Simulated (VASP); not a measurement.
Crystal: Fe.

```
Fe
1.0
     2.41095    0.00000    0.00000
    -1.20548    2.08795    0.00000
     0.00000    0.00000    3.81302
Fe
2
Cartesian
  0.0000 1.3920 0.9533
  1.2055 0.6960 2.8598
```

This cell differs from its parent crystal: volume scaled by 0.92.

Base run:

* Program: VASP 6.6.1
* Functional: RPBE
* Potentials or basis: VASP PAW PBE potentials, release 64 (Fe)
* Cutoff: 520 eV
* k mesh: 16 × 16 × 9
* Occupations: fermi-dirac, width 0.1 eV
* Spin: no spin polarisation

Its results: band gap on the k mesh zero (band 8 reaches 8.73 eV, above the bottom of band 9 at 6.68 eV); pressure 26.2 GPa.

Problem. The run is repeated on the same cell with these changes: potentials or basis from VASP PAW PBE potentials, release 64 (Fe) to VASP PAW PBE potentials, release 64 (Fe_sv); cutoff from 520 eV to 600 eV; further incar settings from ALGO = Normal; EDIFF = 1e-06; NBANDS = 15 to ALGO = Normal; EDIFF = 1e-06; NBANDS = 23; valence electrons from 16 to 32. What comes out?

Solution. Band gap on the k mesh zero (band 16 reaches 16.16 eV, above the bottom of band 17 at 14.12 eV); pressure 22.5 GPa.

Caveats: the PAW data sets were made with another functional, which shifts forces and pressure a little; the run has no spin polarisation.

Run times: of two timed runs behind this (RPBE single point; inputs of 2 atoms), the shorter needed 23 s of wall time and the longer 53 s, on one MPI rank of Intel Xeon Platinum 8259CL (Skylake/Cascade Lake) or Intel Xeon Platinum 8488C (Sapphire Rapids). Launch command: `mpirun -np 1 vasp_std > vasp.out`. The hosts were shared with other jobs.
